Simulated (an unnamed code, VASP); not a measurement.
# Ti: VASP beside the unnamed code

Contents of INCAR:

```
SYSTEM = Ti
ALGO = Fast
EDIFF = 1E-6
ENCUT = 520
GGA = PS
ISIF = 2
ISMEAR = 0
LASPH = .TRUE.
LCHARG = .FALSE.
LREAL = .FALSE.
LWAVE = .FALSE.
NBANDS = 12
NELM = 80
PREC = Accurate
SIGMA = 0.15
```

The input KPOINTS:

```
k-points
0
G
  20 20 20
  0 0 0
```

File POSCAR:

```
Ti
1.0
   -1.6656150000      1.6656150000      1.6410000000
    1.6656150000     -1.6656150000      1.6410000000
    1.6656150000      1.6656150000     -1.6410000000
Ti
1
Direct
    0.0000000000      0.0000000000      0.0000000000
```

Input for the unnamed code:

```yaml
crystal:
  lattice:
    - [-1.665615, 1.665615, 1.641]
    - [1.665615, -1.665615, 1.641]
    - [1.665615, 1.665615, -1.641]
  atoms:
    - { symbol: Ti, position: [0.0, 0.0, 0.0] }
basis:
  ecutwfc: 420
kpoints:
  mp_grid: { grid: [20, 20, 20] }
hamiltonian:
  xc: pbesol
scf:
  occupations: { method: gaussian, width: 0.15 }
output:
  forces: true
  stress: true
  eigenvalues: true
```

Change from the starting cell: strain +0.015 along x and y, +0.000 along z, atoms carried along.

Alike in both runs: task single point; functional PBEsol; k mesh 20 × 20 × 20; occupations gaussian, width 0.15 eV; no spin polarisation.

|  | VASP | unnamed code |
| --- | --- | --- |
| version | VASP 6.6.1 | unnamed code |
| potentials or method | VASP PAW PBE potentials, release 64 (Ti_sv) | scalar-relativistic, plane waves, PAW |
| plane-wave cutoff (eV) | 520 | 420 |
| valence electrons in the cell | 12 | 12 |

```csv
,VASP,unnamed code,unnamed code less VASP
gap on the k mesh at the Fermi level (eV),none,none,-
pressure (GPa),-9.4,-9.2,+0.21
"traceless stress, the component that is largest in VASP (GPa)",-0.28,-0.28,-0.001
```

VASP's potentials were made for PBE, not for PBEsol. A gap of «none» marks a metal or a gap that the smearing closes.

How long it took:

- unnamed code: 2 s of wall time on 1 thread of an AMD EPYC 9R45 (Zen 5), started by `dft run input.yaml --threads 1 --pin off --max-ram 2560MiB --backend cpu --events-out ev --progress --plain --runs-dir out`.

Each time is that of a single run on a shared host, so it is rough. A run may also have computed things that aren't shown. The unnamed code was a development build. These times show the scale of the cost.
